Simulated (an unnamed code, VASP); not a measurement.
ZrSnTe4 in VASP and in the unnamed code

```
CELL_PARAMETERS angstrom
0.00000 4.40030 4.40030
4.40030 0.00000 4.40030
4.40030 4.40030 0.00000
ATOMIC_POSITIONS crystal
Zr 0.25000 0.25000 0.25000
Sn 0.00000 0.00000 0.00000
Te 0.62532 0.62532 0.62532
Te 0.62532 0.62532 0.12405
Te 0.62532 0.12405 0.62532
Te 0.12405 0.62532 0.62532
```

Change from the starting cell: species swapped into the YbCdCu4 type (F-43m, No. 216).

Alike in both runs: task single point; functional PBE; k mesh 4 × 4 × 4; occupations gaussian, width 0.1 eV; no spin polarisation.

```csv
,VASP,unnamed code
version,VASP 6.6.1,unnamed code
potentials or method,"VASP PAW PBE potentials, release 64 (Zr_sv, Sn_d, Te)","scalar-relativistic, plane waves, PAW"
plane-wave cutoff (eV),520,420
valence electrons in the cell,50,90
```

```tsv
	VASP	unnamed code	unnamed code less VASP
gap on the k mesh at the Fermi level (eV)	none	none	-
pressure (GPa)	1.6	1.6	+0.04
rms of the force components (eV/Å)	0.143	0.142	-0.0008
```

Atom by atom the forces differ by 0.001 eV/Å (rms over components). A gap of «none» marks a metal or a gap that the smearing closes. VASP's potentials hold 50 valence electrons a cell and the unnamed code's 90, so a difference there can come from the potentials and not from the codes.

Spin-orbit coupling is off throughout.

Time and hardware:

|  | VASP | unnamed code |
| --- | --- | --- |
| wall time | not given | 10 s |
| run on | 1 core | 1 thread |
| processor | Intel Xeon 6975P-C (Granite Rapids) | Intel Xeon at 2.5 GHz (Skylake/Cascade Lake) |
| launch command | `mpirun -np 1 vasp_std > vasp.out` | `dft run input.yaml --threads 1 --pin off --max-ram 2560MiB --backend cpu --events-out ev --progress --plain --runs-dir out` |

Each run was timed once on a shared host, so it is rough. A time includes anything else that the run computed. The unnamed code was a development build. These times show the scale of the cost.
